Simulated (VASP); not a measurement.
# SiO (F-43m) in VASP: notebook, part 2 of 2

VASP 6.6.1.

### Step 3. Relaxation of cell and atoms, PBE

This run uses another cell than the first one, of 14.31 Å³/atom.

Contents of INCAR:

```
ALGO = Normal ; EDIFF = 1E-6
EDIFFG = -0.01 ; ENCUT = 600
GGA = PE ; IBRION = 2
ISIF = 3 ; ISMEAR = 0
LASPH = T ; LCHARG = F
LREAL = F ; LWAVE = F
NELM = 60 ; NSW = 100
PREC = Accurate ; SIGMA = 0.1
```

Contents of KPOINTS:

```
k-points
0
Gamma
  20 20 20
```

Contents of POSCAR:

```
SiO
1.0
    0.0000000000      2.4279277497      2.4279277497
    2.4279277497      0.0000000000      2.4279277497
    2.4279277497      2.4279277497      0.0000000000
Si O
1 1
Direct
    0.2500000000      0.2500000000      0.2500000000
    0.0000000000      0.0000000000      0.0000000000
```

Potentials or basis: VASP PAW PBE potentials, release 64 (Si, O).

Started as:

```bash
> cat potpaw_PBE.64/Si/POTCAR potpaw_PBE.64/O/POTCAR > POTCAR
> mpirun -np 1 vasp_std > vasp.out
```

OUTCAR:

```text
EDIFF = 1E-6
   EDIFFG = -0.01
   ENCUT = 600
   GGA = PE
   IBRION = 2
   ISIF = 3
   ISMEAR = 0
   LASPH = T
   LREAL = F
   NELM = 60
   NSW = 100
   PREC = Accurate

 ion  position               nearest neighbor table
   1  0.250  0.250  0.250-   2 2.10   2 2.10   2 2.10   2 2.10
   2  0.000  0.000  0.000-   1 2.10   1 2.10   1 2.10   1 2.10

  LATTYP: Found a face centered cubic cell.
 ALAT       =     4.8558554994

  Lattice vectors:

 A1 = (   0.0000000000,   2.4279277497,   2.4279277497)
 A2 = (   2.4279277497,   0.0000000000,   2.4279277497)
 A3 = (   2.4279277497,   2.4279277497,   0.0000000000)

Analysis of symmetry for initial positions (statically):
=====================================================================
 Subroutine PRICEL returns:
 Original cell was already a primitive cell.

 Routine SETGRP: Setting up the symmetry group for a
 face centered cubic supercell.

 Subroutine GETGRP returns: Found 24 space group operations
 (whereof 24 operations were pure point group operations)
 out of a pool of 48 trial point group operations.

The static configuration has the point symmetry T_d .

Analysis of symmetry for dynamics (positions and initial velocities):
=====================================================================
 Subroutine PRICEL returns:
 Original cell was already a primitive cell.

 Routine SETGRP: Setting up the symmetry group for a
 face centered cubic supercell.

 Subroutine GETGRP returns: Found 24 space group operations
 (whereof 24 operations were pure point group operations)
 out of a pool of 48 trial point group operations.

The dynamic configuration has the point symmetry T_d .

 Subroutine INISYM returns: Found 24 space group operations
 (whereof 24 operations are pure point group operations),
 and found     1 'primitive' translations

----------------------------------------------------------------------------------------

                                     Primitive cell

  volume of cell :      28.6245

  direct lattice vectors                    reciprocal lattice vectors
     0.000000000  2.427927750  2.427927750    -0.205936935  0.205936935  0.205936935
     2.427927750  0.000000000  2.427927750     0.205936935 -0.205936935  0.205936935
     2.427927750  2.427927750  0.000000000     0.205936935  0.205936935 -0.205936935

  length of vectors
     3.433608352  3.433608352  3.433608352     0.356693235  0.356693235  0.356693235

  position of ions in fractional coordinates (direct lattice)
     0.250000000  0.250000000  0.250000000
     0.000000000  0.000000000  0.000000000

  ion indices of the primitive-cell ions
   primitive index   ion index
                 1           1
                 2           2

----------------------------------------------------------------------------------------

 KPOINTS: k-points

Automatic generation of k-mesh.
 Grid dimensions read from file:
 generate k-points for:   20   20   20

[... 103 lines left out ...]

 number of electron      10.0000001 magnetization

 Free energy of the ion-electron system (eV)
  ---------------------------------------------------
  ext. energy  EPLUGINS =         0.00000000
  ---------------------------------------------------
  free energy    TOTEN  =       -11.01601505 eV

  energy without entropy =      -11.01248133  energy(sigma->0) =      -11.01424819

------------------------ aborting loop because EDIFF is reached ----------------------------------------

  FORCE on cell =-STRESS in cart. coord.  units (eV):
  Direction    XX          YY          ZZ          XY          YZ          ZX
  --------------------------------------------------------------------------------------
  -------------------------------------------------------------------------------------
  Total        0.0702022      0.0702022      0.0702022      0.0000000      0.0000000      0.0000000
  in kB        3.9293775      3.9293775      3.9293775      0.0000000      0.0000000      0.0000000
  external PRESSURE =       3.9293775 kB  Pullay stress =       0.0000000 kB

 VOLUME and BASIS-vectors are now :
 -----------------------------------------------------------------------------
  energy-cutoff  :      600.00
  volume of cell :       28.62
      direct lattice vectors                 reciprocal lattice vectors
     0.000000000  2.427927750  2.427927750    -0.205936935  0.205936935  0.205936935
     2.427927750  0.000000000  2.427927750     0.205936935 -0.205936935  0.205936935
     2.427927750  2.427927750  0.000000000     0.205936935  0.205936935 -0.205936935

 POSITION                                       TOTAL-FORCE (eV/Angst)
 -----------------------------------------------------------------------------------
      1.21396      1.21396      1.21396        -0.000000     -0.000000     -0.000000
      0.00000      0.00000      0.00000         0.000000      0.000000      0.000000
 -----------------------------------------------------------------------------------
    total drift:                               -0.000000     -0.000000     -0.000000

  FREE ENERGIE OF THE ION-ELECTRON SYSTEM (eV)
  ---------------------------------------------------
  free  energy   TOTEN  =       -11.0160150523 eV

  energy  without entropy=      -11.0124813325  energy(sigma->0) =      -11.01424819

--------------------------------------- Ionic step        2  -------------------------------------------

 number of electron      10.0000002 magnetization

 Free energy of the ion-electron system (eV)
  ---------------------------------------------------
  ext. energy  EPLUGINS =         0.00000000
  ---------------------------------------------------
  free energy    TOTEN  =       -11.01623980 eV

  energy without entropy =      -11.01266971  energy(sigma->0) =      -11.01445475

 E-fermi :   6.3677     XC(G=0):  -9.9431

 val. band max:        6.3649552862   @ k =   0.5000   0.4000   0.0500
 cond. band min:       6.3810536360   @ k =  -0.3000   0.4000   0.1500
 fundamental gap:      0.0160983498
 Fermi energy:         6.3677130815

 k-point     1 :       0.0000    0.0000    0.0000
  band No.  band energies     occupation
      1     -14.6069      2.00000
      2       0.2395      2.00000
      3       0.9822      2.00000
      4       0.9822      2.00000
      5       0.9822      2.00000
      6       9.9852      0.00000
      7       9.9852      0.00000
      8       9.9852      0.00000
      9      16.7135      0.00000
[... 265 lines left out ...]
 k-point    24 :      -0.3500    0.0500    0.0000
  band No.  band energies     occupation
      1     -14.0661      2.00000
      2      -3.0327      2.00000
      3       0.4809      2.00000
      4       0.6575      2.00000
      5       3.8656      2.00000
      6       8.2756      0.00000
      7      10.1579      0.00000
      8      10.2508      0.00000
      9      16.0843      0.00000

 [... further k-points ...]

------------------------ aborting loop because EDIFF is reached ----------------------------------------

  FORCE on cell =-STRESS in cart. coord.  units (eV):
  Direction    XX          YY          ZZ          XY          YZ          ZX
  --------------------------------------------------------------------------------------
  -------------------------------------------------------------------------------------
  Total        0.0159078      0.0159078      0.0159078      0.0000000     -0.0000000     -0.0000000
  in kB        0.8858900      0.8858900      0.8858900      0.0000000     -0.0000000     -0.0000000
  external PRESSURE =       0.8858900 kB  Pullay stress =       0.0000000 kB

 VOLUME and BASIS-vectors are now :
 -----------------------------------------------------------------------------
  energy-cutoff  :      600.00
  volume of cell :       28.77
      direct lattice vectors                 reciprocal lattice vectors
     0.000000000  2.432039128  2.432039128    -0.205588798  0.205588798  0.205588798
     2.432039128  0.000000000  2.432039128     0.205588798 -0.205588798  0.205588798
     2.432039128  2.432039128 -0.000000000     0.205588798  0.205588798 -0.205588798

 POSITION                                       TOTAL-FORCE (eV/Angst)
 -----------------------------------------------------------------------------------
      1.21602      1.21602      1.21602         0.000000      0.000000      0.000000
      0.00000      2.43204      2.43204        -0.000000     -0.000000     -0.000000
 -----------------------------------------------------------------------------------
    total drift:                               -0.000000     -0.000000     -0.000000

  FREE ENERGIE OF THE ION-ELECTRON SYSTEM (eV)
  ---------------------------------------------------
  free  energy   TOTEN  =       -11.0162397960 eV

  energy  without entropy=      -11.0126697071  energy(sigma->0) =      -11.01445475

 reached required accuracy - stopping structural energy minimisation
```

OSZICAR:

```text
N       E                     dE             d eps       ncg     rms          rms(c)
DAV:   1     0.225398426089E+02    0.22540E+02   -0.50540E+03  4616   0.108E+03
DAV:   2    -0.111198268835E+02   -0.33660E+02   -0.32464E+02  6379   0.151E+02
DAV:   3    -0.123013554064E+02   -0.11815E+01   -0.11676E+01  5234   0.294E+01
[... 13 lines left out ...]
DAV:   2    -0.110167827913E+02    0.14632E-02   -0.29957E-02  4686   0.114E+00    0.151E-01
DAV:   3    -0.110162676528E+02    0.51514E-03   -0.38269E-03  4662   0.435E-01    0.331E-02
DAV:   4    -0.110162428858E+02    0.24767E-04   -0.12437E-04  4677   0.848E-02    0.156E-02
DAV:   5    -0.110162403595E+02    0.25263E-05   -0.87401E-06  4628   0.208E-02    0.754E-03
DAV:   6    -0.110162397960E+02    0.56354E-06   -0.10314E-06  2363   0.839E-03
   2 F= -.11016240E+02 E0= -.11014455E+02  d E =-.224744E-03
```

CONTCAR:

```text
SiO
   1.00000000000000
     0.0000000000000000    2.4320391275961235    2.4320391275961235
     2.4320391275961235    0.0000000000000000    2.4320391275961235
     2.4320391275961235    2.4320391275961235   -0.0000000000000000
  Si              O
     1     1
Direct
     0.2500000000000000    0.2500000000000000    0.2500000000000000
     1.0000000000000000    0.0000000000000000    0.0000000000000000

  0.00000000E+00  0.00000000E+00  0.00000000E+00
  0.00000000E+00  0.00000000E+00  0.00000000E+00
```

Run time: 57 s. Hardware: 1 thread of AMD EPYC 9R45 (Zen 5), shared host; peak memory 0.19 GiB.

What came out:

- Free energy: -11.0162 eV
- Relaxed volume: 14.39 Å³/atom
- Relaxed cell: a = 3.439 Å, b = 3.439 Å, c = 3.439 Å, α = 60.00°, β = 60.00°, γ = 60.00°
- Space group after relaxing (to 0.1 Å): F-43m (No. 216)
- Energy gained by relaxing: 0.1 meV/atom
- Ionic steps: 2
- Pressure after relaxing: 0.1 GPa
- Band gap on the k mesh: zero (bands 5 and 6 overlap by 0.53 eV)

The path:
```tsv
step	energy change (eV)	largest force (eV/Å)	pressure (GPa)	volume (Å³)
1	0.0000	0.0000	0.39	28.62
2	-0.0002	0.0000	0.09	28.77
```

Final structure:
```
Si O
1.0
     0.00000    2.43204    2.43204
     2.43204    0.00000    2.43204
     2.43204    2.43204    0.00000
Si O
1 1
Direct
  0.25000 0.25000 0.25000
  0.00000 0.00000 0.00000
```

### Step 4. Single point, PBE

Contents of INCAR:

```
SYSTEM = SiO
ALGO = Normal
EDIFF = 1E-6
ENCUT = 600
GGA = PE
GGA_COMPAT = .FALSE.
ISIF = 2
ISMEAR = 0
LASPH = .TRUE.
LCHARG = .FALSE.
LREAL = .FALSE.
LWAVE = .FALSE.
NBANDS = 30
NELM = 120
PREC = Accurate
SIGMA = 0.2
```

Contents of KPOINTS:

```
k-points
0
G
  6 4 4
  0 0 0
```

Contents of POSCAR:

```
SiO
1.0
    0.0000000000      2.4336414478      2.4336414478
    4.8672828957      2.4336414478     -2.4336414478
   -4.8672828957      2.4336414478     -2.4336414478
Si O
4 4
Direct
    0.5000000000      0.1250000000      0.8750000000
    1.0000000000      0.6250000000      0.8750000000
    1.0000000000      0.1250000000      0.3750000000
    0.5000000000      0.6250000000      0.3750000000
    1.0000000000      0.5000000000      0.5000000000
    0.5000000000      1.0000000000      0.5000000000
    0.5000000000      0.5000000000      1.0000000000
    0.0000000000      0.0000000000      0.0000000000
```

Potentials or basis: VASP PAW PBE potentials, release 64 (Si, O).

Started as:

```bash
> cat potpaw_PBE.64/Si/POTCAR potpaw_PBE.64/O/POTCAR > POTCAR
> mpirun -np 1 vasp_std > vasp.out
```

OUTCAR:

```text
SYSTEM = SiO
   EDIFF = 1E-6
   ENCUT = 600
   GGA = PE
   ISIF = 2
   ISMEAR = 0
   LASPH = .TRUE.
   LREAL = .FALSE.
   NELM = 120
   PREC = Accurate

 ion  position               nearest neighbor table
   1  0.500  0.125  0.875-   6 2.11   7 2.11   8 2.11   8 2.11
   2  0.000  0.625  0.875-   5 2.11   7 2.11   8 2.11   7 2.11
   3  0.000  0.125  0.375-   5 2.11   6 2.11   8 2.11   6 2.11
   4  0.500  0.625  0.375-   5 2.11   6 2.11   7 2.11   5 2.11
   5  0.000  0.500  0.500-   2 2.11   3 2.11   4 2.11   4 2.11
   6  0.500  0.000  0.500-   1 2.11   3 2.11   4 2.11   3 2.11
   7  0.500  0.500  0.000-   1 2.11   2 2.11   4 2.11   2 2.11
   8  0.000  0.000  0.000-   1 2.11   2 2.11   3 2.11   1 2.11

  LATTYP: Found a base centered orthorhombic cell.
 ALAT       =     6.8833774829
 B/A-ratio  =     1.4142135624
 C/A-ratio  =     0.5000000000

  Lattice vectors:

 A1 = (   4.8672828957,   2.4336414478,  -2.4336414478)
 A2 = (  -4.8672828957,   2.4336414478,  -2.4336414478)
 A3 = (   0.0000000000,   2.4336414478,   2.4336414478)

Analysis of symmetry for initial positions (statically):
=====================================================================
 Subroutine PRICEL returns following result:

  LATTYP: Found a face centered cubic cell.
 ALAT       =     4.8672828957

  Lattice vectors:

 A1 = (   2.4336414478,   0.0000000000,  -2.4336414478)
 A2 = (   0.0000000000,   2.4336414478,  -2.4336414478)
 A3 = (   2.4336414478,   2.4336414478,  -0.0000000000)

   4 primitive cells build up your supercell.

 Routine SETGRP: Setting up the symmetry group for a
 base centered orthorhombic supercell.

 Subroutine GETGRP returns: Found  4 space group operations
 (whereof  4 operations were pure point group operations)
 out of a pool of  8 trial point group operations.

[... 146 lines left out ...]
  Fermi-wavevector in a.u.,A,eV,Ry     =   1.150292  2.173737 18.002855  1.323173
  Thomas-Fermi vector in A             =   2.286957
   LORBIT       =      0    0 simple, 1 ext, 2 COOP (PROOUT), +10 PAW based schemes
   GGA     = PE    functional components
   LHFCALC =     F    Hartree Fock is set to
   AEXX    =    0.0000 exact exchange contribution
   IVDW    =     0    specifies the selected vdW correction
   LEPSILON=     F    determine dielectric tensor
   LRPA    =     F    only Hartree local field effects (RPA)
 non-spin polarized calculation
 Gauss-broadening in eV      SIGMA  =   0.20
  energy-cutoff  :      600.00
  volume of cell :      115.31
 maximum number of plane-waves:      3914
 NGX is ok and might be reduce to    28
   NGX = 13   NGY = 23   NGZ = 23

 number of electron      40.0000008 magnetization

 Free energy of the ion-electron system (eV)
  ---------------------------------------------------
  ext. energy  EPLUGINS =         0.00000000
  ---------------------------------------------------
  free energy    TOTEN  =       -44.08631555 eV

  energy without entropy =      -44.04403261  energy(sigma->0) =      -44.06517408

 E-fermi :   6.3129     XC(G=0):  -9.9334

 val. band max:        6.1652590816   @ k =   0.5000   0.5000   0.5000
 cond. band min:       6.3459979353   @ k =   0.0000  -0.2500   0.2500
 fundamental gap:      0.1807388537
 Fermi energy:         6.3129307583

 k-point     1 :       0.0000    0.0000    0.0000
  band No.  band energies     occupation
      1     -14.6096      2.00000
      2     -13.9609      2.00000
      3     -13.9609      2.00000
      4     -13.7607      2.00000
      5      -3.4326      2.00000
      6      -3.4326      2.00000
[... 781 lines left out ...]
     29      10.4724      0.00000
     30      10.4724      0.00000

 [... further k-points ...]

------------------------ aborting loop because EDIFF is reached ----------------------------------------

  FORCE on cell =-STRESS in cart. coord.  units (eV):
  Direction    XX          YY          ZZ          XY          YZ          ZX
  --------------------------------------------------------------------------------------
  -------------------------------------------------------------------------------------
  Total        0.0837198     -0.0449714     -0.0449714      0.0000000     -0.1870441      0.0000000
  in kB        1.1632654     -0.6248664     -0.6248664      0.0000000     -2.5989313      0.0000000
  external PRESSURE =      -0.0288225 kB  Pullay stress =       0.0000000 kB

 VOLUME and BASIS-vectors are now :
 -----------------------------------------------------------------------------
  energy-cutoff  :      600.00
  volume of cell :      115.31
      direct lattice vectors                 reciprocal lattice vectors
     0.000000000  2.433641448  2.433641448     0.000000000  0.205453437  0.205453437
     4.867282896  2.433641448 -2.433641448     0.102726719  0.102726719 -0.102726719
    -4.867282896  2.433641448 -2.433641448    -0.102726719  0.102726719 -0.102726719

 POSITION                                       TOTAL-FORCE (eV/Angst)
 -----------------------------------------------------------------------------------
     -3.65046      3.65046     -1.21682         0.030895      0.000000      0.000000
     -1.21682      3.65046     -3.65046         0.030895      0.000000      0.000000
     -1.21682      1.21682     -1.21682         0.030895      0.000000      0.000000
      1.21682      3.65046     -1.21682         0.030895      0.000000      0.000000
      0.00000      2.43364     -2.43364        -0.030895      0.000000      0.000000
     -2.43364      2.43364      0.00000        -0.030895      0.000000      0.000000
      2.43364      2.43364      0.00000        -0.030895      0.000000      0.000000
      0.00000      0.00000      0.00000        -0.030895      0.000000      0.000000
 -----------------------------------------------------------------------------------
    total drift:                                0.000091     -0.000000      0.000000

  FREE ENERGIE OF THE ION-ELECTRON SYSTEM (eV)
  ---------------------------------------------------
  free  energy   TOTEN  =       -44.0863155507 eV

  energy  without entropy=      -44.0440326113  energy(sigma->0) =      -44.06517408
```

OSZICAR:

```text
N       E                     dE             d eps       ncg     rms          rms(c)
DAV:   1     0.177185821559E+03    0.17719E+03   -0.20177E+04  1680   0.133E+03
DAV:   2    -0.312101873039E+02   -0.20840E+03   -0.19779E+03  2162   0.238E+02
DAV:   3    -0.490340224754E+02   -0.17824E+02   -0.17490E+02  2218   0.655E+01
DAV:   4    -0.492920515158E+02   -0.25803E+00   -0.25699E+00  2074   0.830E+00
DAV:   5    -0.492966618375E+02   -0.46103E-02   -0.46079E-02  2090   0.101E+00    0.149E+01
DAV:   6    -0.449041284059E+02    0.43925E+01   -0.40043E+01  1942   0.329E+01    0.934E+00
DAV:   7    -0.441166908669E+02    0.78744E+00   -0.42214E+00  1972   0.113E+01    0.309E+00
DAV:   8    -0.440977454376E+02    0.18945E-01   -0.49209E-01  1956   0.401E+00    0.869E-01
DAV:   9    -0.440853642762E+02    0.12381E-01   -0.47877E-02  2036   0.108E+00    0.396E-01
DAV:  10    -0.440862494896E+02   -0.88521E-03   -0.33233E-03  2000   0.341E-01    0.764E-02
DAV:  11    -0.440863179602E+02   -0.68471E-04   -0.48576E-04  2272   0.105E-01    0.329E-02
DAV:  12    -0.440863170397E+02    0.92042E-06   -0.47524E-05  2046   0.366E-02    0.217E-02
DAV:  13    -0.440863158484E+02    0.11913E-05   -0.15810E-05  2082   0.214E-02    0.459E-03
DAV:  14    -0.440863155507E+02    0.29767E-06   -0.39348E-07  1260   0.406E-03
   1 F= -.44086316E+02 E0= -.44065174E+02  d E =-.422829E-01
```

stdout:

```text
POSCAR found type information on POSCAR SiO
 POSCAR found :  2 types and       8 ions
 scaLAPACK will be used
 LDA part: xc-table for (Slater+PW92), standard interpolation
 POSCAR, INCAR and KPOINTS ok, starting setup
 FFT: planning ... GRIDC
 FFT: planning ... GRID_SOFT
 FFT: planning ... GRID
 WAVECAR not read
 entering main loop
```

Wall time 1.8 min (1 thread of Intel Xeon 8481C, shared host); peak memory 0.29 GiB.

Results:

```
Free energy            : -44.0863 eV
Pressure               : 0.0 GPa
Band gap on the k mesh : zero (bands 20 and 21 overlap by 0.53 eV)
```

### Step 5. The runs side by side

| task | cell | k mesh | cutoff (eV) | smearing | gap on the mesh (eV) | pressure (GPa) |
| --- | --- | --- | --- | --- | --- | --- |
| single point | a = 3.442 Å, angles 60.0°, 2 atoms, atomic positions A | 20 × 20 × 20 | 520 | gaussian 0.1 eV | none | 0.1 |
| relaxation of cell and atoms | relaxed from a = 3.434 Å, angles 60.0°, 2 atoms, atomic positions A | 20 × 20 × 20 | 600 | gaussian 0.1 eV | none | 0.1 |
| single point | a = 3.442, b = 5.961, c = 5.961 Å, angles 109.5, 90.0, 90.0°, 8 atoms, atomic positions B | 6 × 4 × 4 | 600 | gaussian 0.2 eV | none | 0.0 |

Alike in all rows: level PBE; potentials or basis VASP PAW PBE potentials, release 64 (Si, O); no spin polarisation.

Absolute energies hang on the potentials; compare differences alone.

The gap in the log of VASP goes by the Fermi energy; the results here count the filled bands.